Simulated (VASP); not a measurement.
# GaCo (Pm-3m) in VASP: single point with pbe exchange, pbesol correlation

Aim: the single point of GaCo with pbe exchange, pbesol correlation.

All numbers are computed with VASP 6.6.1; they aren't measurements. Logs are shortened: lines on timing, memory, paths and dates and some standing lists are left out, and cuts for length are marked.

## (1) The cell of the first run

Symmetry: Pm-3m, No. 221, cubic system. Conventional cell: a = 2.878 Å, b = 2.878 Å, c = 2.878 Å, α = 90.00°, β = 90.00°, γ = 90.00°. Ga (site symmetry m-3m) has 8 Co at 2.49 Å and 6 Ga at 2.88 Å within 3.3 Å. Within 3.3 Å of Co (site symmetry m-3m) lie 8 Ga at 2.49 Å and 6 Co at 2.88 Å.

## (2) Single point, pbe exchange, pbesol correlation

The input, INCAR:

```
PREC = Accurate ; ENCUT = 600
EDIFF = 1E-6 ; ISMEAR = 1
SIGMA = 0.1 ; LREAL = False
LASPH = True ; NELM = 120
ALGO = Normal ; ISIF = 2
LWAVE = False ; LCHARG = False
GGA = LIBXC ; LIBXC1 = GGA_X_PBE
LIBXC2 = GGA_C_PBE_SOL ; NBANDS = 18
GGA_COMPAT = False
```

The input, KPOINTS:

```
regular mesh
0
Gamma
  9 9 9
```

The input, POSCAR:

```
GaCo
1.0
    2.8780000000      0.0000000000      0.0000000000
    0.0000000000      2.8780000000      0.0000000000
    0.0000000000      0.0000000000      2.8780000000
Ga Co
1 1
Direct
    0.5000000000      0.5000000000      0.5000000000
    0.0000000000      0.0000000000      0.0000000000
```

Potentials or basis: VASP PAW PBE potentials, release 64 (Ga_d, Co).

Command:

```bash
$ cat potpaw_PBE.64/Ga_d/POTCAR potpaw_PBE.64/Co/POTCAR > POTCAR
$ mpirun -np 1 vasp_std > vasp.out
```

OUTCAR:

```text
PREC = Accurate
   ENCUT = 600
   EDIFF = 1E-6
   ISMEAR = 1
   LREAL = False
   LASPH = True
   NELM = 120
   ISIF = 2
   GGA = LIBXC

 ion  position               nearest neighbor table
   1  0.500  0.500  0.500-   2 2.49   2 2.49   2 2.49   2 2.49   2 2.49   2 2.49   2 2.49   2 2.49

   2  0.000  0.000  0.000-   1 2.49   1 2.49   1 2.49   1 2.49   1 2.49   1 2.49   1 2.49   1 2.49

  LATTYP: Found a simple cubic cell.
 ALAT       =     2.8780000000

  Lattice vectors:

 A1 = (   2.8780000000,   0.0000000000,   0.0000000000)
 A2 = (   0.0000000000,   2.8780000000,   0.0000000000)
 A3 = (   0.0000000000,   0.0000000000,   2.8780000000)

Analysis of symmetry for initial positions (statically):
=====================================================================
 Subroutine PRICEL returns:
 Original cell was already a primitive cell.

 Routine SETGRP: Setting up the symmetry group for a
 simple cubic supercell.

 Subroutine GETGRP returns: Found 48 space group operations
 (whereof 48 operations were pure point group operations)
 out of a pool of 48 trial point group operations.

The static configuration has the point symmetry O_h .

Analysis of symmetry for dynamics (positions and initial velocities):
=====================================================================
 Subroutine PRICEL returns:
 Original cell was already a primitive cell.

 Routine SETGRP: Setting up the symmetry group for a
 simple cubic supercell.

 Subroutine GETGRP returns: Found 48 space group operations
 (whereof 48 operations were pure point group operations)
 out of a pool of 48 trial point group operations.

The dynamic configuration has the point symmetry O_h .

 Subroutine INISYM returns: Found 48 space group operations
 (whereof 48 operations are pure point group operations),
 and found     1 'primitive' translations

----------------------------------------------------------------------------------------

                                     Primitive cell

  volume of cell :      23.8381

  direct lattice vectors                    reciprocal lattice vectors
     2.878000000  0.000000000  0.000000000     0.347463516  0.000000000  0.000000000
     0.000000000  2.878000000  0.000000000     0.000000000  0.347463516  0.000000000
     0.000000000  0.000000000  2.878000000     0.000000000  0.000000000  0.347463516

  length of vectors
     2.878000000  2.878000000  2.878000000     0.347463516  0.347463516  0.347463516

  position of ions in fractional coordinates (direct lattice)
     0.500000000  0.500000000  0.500000000
     0.000000000  0.000000000  0.000000000

  ion indices of the primitive-cell ions
   primitive index   ion index
                 1           1
                 2           2

----------------------------------------------------------------------------------------

 KPOINTS: regular mesh

Automatic generation of k-mesh.
 Grid dimensions read from file:
 generate k-points for:    9    9    9

 Generating k-lattice:

  Cartesian coordinates                     Fractional coordinates (reciprocal lattice)
     0.038607057  0.000000000  0.000000000     0.111111111  0.000000000  0.000000000
     0.000000000  0.038607057  0.000000000     0.000000000  0.111111111  0.000000000
     0.000000000  0.000000000  0.038607057     0.000000000  0.000000000  0.111111111

  Length of vectors
     0.038607057  0.038607057  0.038607057

  Shift w.r.t. Gamma in fractional coordinates (k-lattice)
     0.000000000  0.000000000  0.000000000

 Subroutine IBZKPT returns following result:
 ===========================================

 Found     35 irreducible k-points:

 Following reciprocal coordinates:
            Coordinates               Weight
  0.000000  0.000000  0.000000      1.000000
  0.111111  0.000000  0.000000      6.000000
  0.222222  0.000000  0.000000      6.000000
  0.333333  0.000000  0.000000      6.000000
  0.444444  0.000000  0.000000      6.000000
  0.111111  0.111111  0.000000     12.000000
[... 16 lines left out ...]
  0.333333  0.333333  0.111111     24.000000
  0.444444  0.333333  0.111111     48.000000
 [... further k-points ...]
   k-points           NKPTS =     35   k-points in BZ     NKDIM =     35   number of bands    NBANDS=     18
   number of dos      NEDOS =    301   number of ions     NIONS =      2
   total plane-waves  NPLWV =  13824
   dimension x,y,z NGX =    24 NGY =   24 NGZ =   24
   dimension x,y,z NGXF=    48 NGYF=   48 NGZF=   48
   ions per type =               1   1
   NGX,Y,Z   is equivalent  to a cutoff of  13.86, 13.86, 13.86 a.u.
   NGXF,Y,Z  is equivalent  to a cutoff of  27.73, 27.73, 27.73 a.u.
 SYSTEM =  unknown system
   PREC   = accura    normal or accurate (medium, high low for compatibility)
   ISTART =      0    job   : 0-new  1-cont  2-samecut
   ICHARG =      2    charge: 1-file 2-atom 10-const
   ISPIN  =      1    spin polarized calculation?
   LNONCOLLINEAR =      F non collinear calculations
   LSORBIT =      F    spin-orbit coupling
   LASPH  =      T    aspherical Exc in radial PAW
   ENCUT  =  600.0 eV  44.10 Ry    6.64 a.u.   5.75  5.75  5.75*2*pi/ulx,y,z
   NELM   =    120;   NELMIN=  2; NELMDL= -5     # of ELM steps
   EDIFF  = 0.1E-05   stopping-criterion for ELM
   LREAL  =      F    real-space projection
   EDIFFG = 0.1E-04   stopping-criterion for IOM
   NSW    =      0    number of steps for IOM
   IBRION =     -1    ionic relax: 0-MD 1-quasi-New 2-CG
   NFREE  =      0    steps in history (QN), initial steepest desc. (CG)
   ISIF   =      2    stress and relaxation
   ISYM   =      2    0-nonsym 1-usesym 2-fastsym
   POTIM  = 0.5000    time-step for ionic-motion
   TEBEG  =    0.0;   TEEND  =   0.0 temperature during run
   PSTRESS=    0.0 pullay stress
   NELECT =      22.0000    total number of electrons
   NUPDOWN=      -1.0000    fix difference up-down
   EMIN   =  10.00;   EMAX   =-10.00  energy-range for DOS
   EFERMI =   0.00;   METHOD = LEGACY
   ISMEAR =     1;   SIGMA  =   0.10  broadening in eV -4-tet -1-fermi 0-gaus
   EFERMI_NEDOS =   21; number of points for ismear=-14 and -15
   IALGO  =     38    algorithm
   IMIX   =      4    mixing-type and parameters
     AMIX     =   0.40;   BMIX     =  1.00
     AMIX_MAG =   1.60;   BMIX_MAG =  1.00
  volume/ion in A,a.u.               =      11.92        80.43
  Fermi-wavevector in a.u.,A,eV,Ry     =   1.593890  3.012015 34.565389  2.540484
  Thomas-Fermi vector in A             =   2.692049
   LORBIT       =      0    0 simple, 1 ext, 2 COOP (PROOUT), +10 PAW based schemes
   GGA     = LIBXC    functional components
   LHFCALC =     F    Hartree Fock is set to
   AEXX    =    0.0000 exact exchange contribution
   IVDW    =     0    specifies the selected vdW correction
   LEPSILON=     F    determine dielectric tensor
   LRPA    =     F    only Hartree local field effects (RPA)
 non-spin polarized calculation
 Methfessel and Paxton  Order N= 1 SIGMA  =   0.10
  energy-cutoff  :      600.00
  volume of cell :       23.84
 maximum number of plane-waves:       812
 NGX is ok and might be reduce to    24

 number of electron      22.0000018 magnetization

 Free energy of the ion-electron system (eV)
  ---------------------------------------------------
  ext. energy  EPLUGINS =         0.00000000
  ---------------------------------------------------
  free energy    TOTEN  =       -10.16356140 eV

  energy without entropy =      -10.16481289  energy(sigma->0) =      -10.16397857

 E-fermi :   9.7612     XC(G=0): -13.2010

 val. band max:        9.7532607875   @ k =   0.4444   0.3333   0.3333
 cond. band min:       9.7711997490   @ k =   0.4444   0.3333   0.0000
 fundamental gap:      0.0179389614
 Fermi energy:         9.7611721431

 k-point     1 :       0.0000    0.0000    0.0000
  band No.  band energies     occupation
      1      -5.5018      2.00000
      2      -5.5018      2.00000
      3      -5.1588      2.00000
      4      -5.1588      2.00000
      5      -5.1588      2.00000
      6      -2.3085      2.00000
[... 10 lines left out ...]
     17      22.1633      0.00000
     18      32.6907      0.00000

 k-point     2 :       0.1111    0.0000    0.0000
  band No.  band energies     occupation
      1      -5.4955      2.00000
      2      -5.4701      2.00000
      3      -5.1703      2.00000
      4      -5.1703      2.00000
      5      -5.1562      2.00000
      6      -2.0752      2.00000
[... 10 lines left out ...]
     17      23.6519      0.00000
     18      31.0133      0.00000

 k-point     3 :       0.2222    0.0000    0.0000
  band No.  band energies     occupation
      1      -5.4797      2.00000
      2      -5.3928      2.00000
      3      -5.1993      2.00000
      4      -5.1993      2.00000
      5      -5.1495      2.00000
      6      -1.3755      2.00000
[... 10 lines left out ...]
     17      27.5559      0.00000
     18      28.3790      0.00000

 k-point     4 :       0.3333    0.0000    0.0000
  band No.  band energies     occupation
      1      -5.4616      2.00000
      2      -5.3092      2.00000
      3      -5.2321      2.00000
      4      -5.2321      2.00000
      5      -5.1420      2.00000
      6      -0.2254      2.00000
[... 375 lines left out ...]
      4      -5.2103      2.00000
      5      -5.1634      2.00000
      6       2.1202      2.00000
[... 10 lines left out ...]
     17      25.2343      0.00000
     18      27.5518      0.00000

 k-point    23 :       0.3333    0.3333    0.1111
  band No.  band energies     occupation
      1      -5.3822      2.00000
      2      -5.3402      2.00000
      3      -5.2589      2.00000
      4      -5.2507      2.00000
      5      -5.1383      2.00000
      6       1.7793      2.00000
[... 10 lines left out ...]
     17      24.0538      0.00000
     18      25.8847      0.00000

 k-point    24 :       0.4444    0.3333    0.1111
  band No.  band energies     occupation
      1      -5.4216      2.00000
      2      -5.3292      2.00000
      3      -5.2826      2.00000
      4      -5.2548      2.00000
      5      -5.0796      2.00000
      6       2.8681      2.00000
[... 10 lines left out ...]
     17      24.2907      0.00000
     18      26.9208      0.00000

 [... further k-points ...]

------------------------ aborting loop because EDIFF is reached ----------------------------------------

  FORCE on cell =-STRESS in cart. coord.  units (eV):
  Direction    XX          YY          ZZ          XY          YZ          ZX
  --------------------------------------------------------------------------------------
  -------------------------------------------------------------------------------------
  Total        0.3029253      0.3029253      0.3029253     -0.0000000     -0.0000000      0.0000000
  in kB       20.3598113     20.3598113     20.3598113     -0.0000000     -0.0000000      0.0000000
  external PRESSURE =      20.3598113 kB  Pullay stress =       0.0000000 kB

 VOLUME and BASIS-vectors are now :
 -----------------------------------------------------------------------------
  energy-cutoff  :      600.00
  volume of cell :       23.84
      direct lattice vectors                 reciprocal lattice vectors
     2.878000000  0.000000000  0.000000000     0.347463516  0.000000000  0.000000000
     0.000000000  2.878000000  0.000000000     0.000000000  0.347463516  0.000000000
     0.000000000  0.000000000  2.878000000     0.000000000  0.000000000  0.347463516

 POSITION                                       TOTAL-FORCE (eV/Angst)
 -----------------------------------------------------------------------------------
      1.43900      1.43900      1.43900         0.000000      0.000000      0.000000
      0.00000      0.00000      0.00000         0.000000      0.000000      0.000000
 -----------------------------------------------------------------------------------
    total drift:                                0.000000      0.000000     -0.000000

  FREE ENERGIE OF THE ION-ELECTRON SYSTEM (eV)
  ---------------------------------------------------
  free  energy   TOTEN  =       -10.1635614050 eV

  energy  without entropy=      -10.1648128900  energy(sigma->0) =      -10.16397857
```

It took 12 s on 1 thread of Intel Xeon Platinum 8259CL at 2.50GHz (Skylake/Cascade Lake), shared host; peak memory 0.15 GiB.

What came out:

- Free energy: -10.1636 eV
- Pressure: 2.0 GPa
- Band gap on the k mesh: zero (bands 11 and 12 overlap by 1.04 eV)

Caveat: the PAW data sets were made with another functional, which shifts forces and pressure a little; the run has no spin polarisation. Spin polarisation is off, so any magnetic state and its effect on volume and gap are missing.
